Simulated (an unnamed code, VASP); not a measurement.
Ti in VASP and in the unnamed code

The input INCAR:

```
SYSTEM = Ti
PREC = Accurate
ENCUT = 520
EDIFF = 1E-6
ISMEAR = 0
SIGMA = 0.15
LREAL = .False.
LASPH = .True.
NELM = 60
ALGO = Fast
ISIF = 2
LWAVE = .False.
LCHARG = .True.
LELF = .True.
LVHAR = .True.
NBANDS = 25
```

Contents of KPOINTS:

```
Automatic mesh
0
Gamma
  12 12 14
  0 0 0
```

File POSCAR:

```
Ti
1.0
    4.4510581778      0.0000000000      0.0000000000
   -2.2255290889      3.8547294557      0.0000000000
    0.0000000000      0.0000000000      2.7704392760
Ti
3
Direct
   -0.0147605350      0.0000000000      0.0000000000
    0.3407136008      0.6666666667      0.5000000000
    0.6740469342      0.3333333333      0.5000000000
```

Input for the unnamed code:

```yaml
crystal:
  lattice:
    - [4.4510581778, 0.0, 0.0]
    - [-2.2255290889, 3.8547294557, 0.0]
    - [0.0, 0.0, 2.770439276]
  atoms:
    - { symbol: Ti, position: [-0.014760535, 0.0, 0.0] }
    - { symbol: Ti, position: [0.3407136008, 0.6666666667, 0.5] }
    - { symbol: Ti, position: [0.6740469342, 0.3333333333, 0.5] }
basis:
  ecutwfc: 520.0
kpoints:
  mp_grid: { grid: [12, 12, 14] }
hamiltonian:
  xc: lda
  pseudopotentials: { kind: paw, paw: { folder: soft_1 } }
scf:
  occupations: { method: gaussian, width: 0.15 }
output:
  forces: true
  stress: true
  eigenvalues: true
```

Change from the starting cell: mode 4 frozen in at +0.000 Å and mode 5 at -0.066 Å (largest displacements).

Alike in both runs: task single point; functional LDA; k mesh 12 × 12 × 14; occupations gaussian, width 0.15 eV; no spin polarisation.

```csv
,VASP,unnamed code
version,VASP 6.6.1,unnamed code
potentials or method,"VASP PAW LDA potentials, release 64 (Ti_sv)","scalar-relativistic, plane waves, PAW"
plane-wave cutoff (eV),520,520
valence electrons in the cell,36,36
```

VASP gave:

```
gap on the k mesh at the Fermi level (eV)                     : none
pressure (GPa)                                                : 0.1
traceless stress, the component that is largest in VASP (GPa) : -0.33
rms of the force components (eV/Å)                            : 0.151
```

Question: What did the unnamed code give for the same quantities?

Answer: gap on the k mesh at the Fermi level (eV): none; pressure (GPa): 0.3; traceless stress, the component that is largest in VASP (GPa): -0.34; rms of the force components (eV/Å): 0.152.

The unnamed code warns that its potentials were made for another functional, while VASP's fit it. LDA's correlation is that of Perdew and Zunger in VASP and of Perdew and Wang (1992) in the unnamed code. Atom by atom the forces differ by 0.001 eV/Å (rms over components). A gap of «none» marks a metal or a gap that the smearing closes.

How long it took:

|  | VASP | unnamed code |
| --- | --- | --- |
| wall time | not given | 57 s |
| run on | 1 core | 2 threads |
| processor | AMD EPYC 9R45 (Zen 5) | Arm Neoverse N1 |
| launch command | `mpirun -np 1 vasp_std > vasp.out` | `dft run input.yaml --threads 2 --pin off --max-ram 4096MiB --backend cpu --events-out ev --progress --plain --runs-dir out` |

Each time is that of a single run on a shared host, so it is rough. A run may also have computed things that aren't shown. The unnamed code was a development build. These times show the scale of the cost.
